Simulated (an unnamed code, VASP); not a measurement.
AgBr: VASP beside the unnamed code

```
CELL_PARAMETERS angstrom
0.00000 2.89273 2.89273
2.89273 0.00000 2.89273
2.89273 2.89273 0.00000
ATOMIC_POSITIONS crystal
Ag 0.00000 0.00000 0.00000
Br 0.50000 0.50000 0.50000
```

Alike in both runs: task single point; functional PBE; k mesh 8 × 8 × 8; occupations fermi-dirac, width 0.02 eV; non-collinear spin, spin-orbit coupling.

|  | VASP | unnamed code |
| --- | --- | --- |
| version | VASP 6.6.1 | unnamed code |
| potentials or method | VASP PAW PBE potentials, release 64 (Ag, Br) | plane waves, PAW |
| plane-wave cutoff (eV) | 500 | 420 |
| valence electrons in the cell | 18 | 26 |

|  | VASP | unnamed code | unnamed code less VASP |
| --- | --- | --- | --- |
| pressure (GPa) | 1.2 | 1.2 | +0.02 |

VASP's potentials hold 18 valence electrons a cell and the unnamed code's 26, so a difference there can come from the potentials and not from the codes.

Cost of the runs:

- unnamed code: 1.1 s of wall time on 4 threads of an AMD EPYC 9R45 (Zen 5), started by `dft run input.yaml --threads 4 --pin off --max-ram 7372MiB --backend cpu --events-out ev --progress --plain --runs-dir out`.

Each time is that of a single run on a host shared with other jobs, which can slow it. A run may also have computed things that aren't shown. The unnamed code was a development build.
